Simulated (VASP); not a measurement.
Write the native input for VASP 6.6.1 that does the following.

| Quantity | Value |
| --- | --- |
| Task | single point |
| Functional | PBE |
| Potentials or basis | VASP PAW PBE potentials, release 64 (Se, Sn_d) |
| Cutoff | 400 eV |
| k mesh | 12 × 12 × 1 |
| Occupations | gaussian, width 0.03 eV |
| Spin | no spin polarisation |
| Dipole correction | yes |
| Further INCAR settings | ALGO = Normal; EDIFF = 1e-06; NBANDS = 20; NELMDL = -8 |

The structure of SnSe2 lies in POSCAR:

```
SnSe2
1.0
    3.8187378311      0.0000000000      0.0000000000
   -1.9093689156      3.3071239721      0.0000000000
    0.0000000000      0.0000000000     19.2004548262
Se Sn
2 1
Direct
    0.3333333333      0.6666666667      0.4166567965
    0.6666666667      0.3333333333      0.5833432035
    0.0000000000      0.0000000000      0.5000000000
```

These files were run (other wordings do the same):

INCAR

```
ALGO = Normal ; DIPOL = 0.5 0.5 0.500
EDIFF = 1E-6 ; ENCUT = 400
GGA = PE ; GGA_COMPAT = F
IDIPOL = 3 ; ISIF = 2
ISMEAR = 0 ; LASPH = T
LCHARG = F ; LDIPOL = T
LREAL = F ; LWAVE = F
NBANDS = 20 ; NELM = 120
NELMDL = -8 ; PREC = Accurate
SIGMA = 0.03
```

KPOINTS

```
k-points
0
Gamma
  12 12 1
```

Potentials or basis: VASP PAW PBE potentials, release 64 (Se, Sn_d).

The run is started by

```bash
$ cat potpaw_PBE.64/Se/POTCAR potpaw_PBE.64/Sn_d/POTCAR > POTCAR
$ mpirun -np 1 vasp_std > vasp.out
```

It gave:

```
Largest force          : 0.116 eV/Å
Band gap on the k mesh : 0.77 eV (least direct gap 1.12 eV)
```

Caveat: semilocal functionals underestimate gaps, and a narrow one can read as zero; spin-orbit coupling is left out, which moves the levels of the heavy elements.

It took 3.4 min on 1 thread of Intel Xeon 8481C (shared host), peak memory 0.3 GiB.
